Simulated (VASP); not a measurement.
Wanted: the native input for a VASP 6.6.1 run.

| Property | Result |
| --- | --- |
| Task | single point |
| Functional | PBE |
| Potentials or basis | VASP PAW PBE potentials, release 64 (Ho, La) |
| Cutoff | 600 eV |
| k mesh | 5 × 5 × 5 |
| Occupations | fermi-dirac, width 0.05 eV |
| Spin | no spin polarisation |
| Dipole correction | no |
| Further INCAR settings | ALGO = Normal; EDIFF = 1e-06; NBANDS = 23 |

The structure of LaHo lies in POSCAR:

```
LaHo
1.0
    4.4055910000      0.0000000000      0.0000000000
    0.0000000000      4.4055910000      0.0000000000
    0.0000000000      0.0000000000      4.4055910000
Ho La
1 1
Direct
    0.0000000000      0.0000000000      0.0000000000
    0.5000000000      0.5000000000      0.5000000000
```

The input as run:

INCAR

```
SYSTEM = LaHo
PREC = Accurate ; ENCUT = 600
EDIFF = 1E-6 ; ISMEAR = -1
SIGMA = 0.05 ; LREAL = .FALSE.
LASPH = .TRUE. ; NELM = 200
ALGO = Normal ; ISIF = 2
LWAVE = .FALSE. ; LCHARG = .FALSE.
GGA = PE ; NBANDS = 23
GGA_COMPAT = .FALSE. ; LMAXMIX = 6
```

KPOINTS

```
Automatic mesh
0
G
  5 5 5
  0 0 0
```

Potentials or basis: VASP PAW PBE potentials, release 64 (Ho, La).

The run is started by

```console
$ cat potpaw_PBE.64/Ho/POTCAR potpaw_PBE.64/La/POTCAR > POTCAR
$ mpirun -np 1 vasp_std > vasp.out
```

It gave:

- Pressure: -2.9 GPa
- Band gap on the k mesh: zero (bands 16 and 17 overlap by 0.03 eV)

Caveat: spin-orbit coupling is left out, which moves the levels of the heavy elements; semilocal functionals describe open f shells poorly, which spoils levels, moments and volumes.

Run time: 3.2 min on 1 thread of Intel(R) Xeon(R) Processor (Emerald Rapids), with other jobs on the host, peak memory 0.23 GiB.
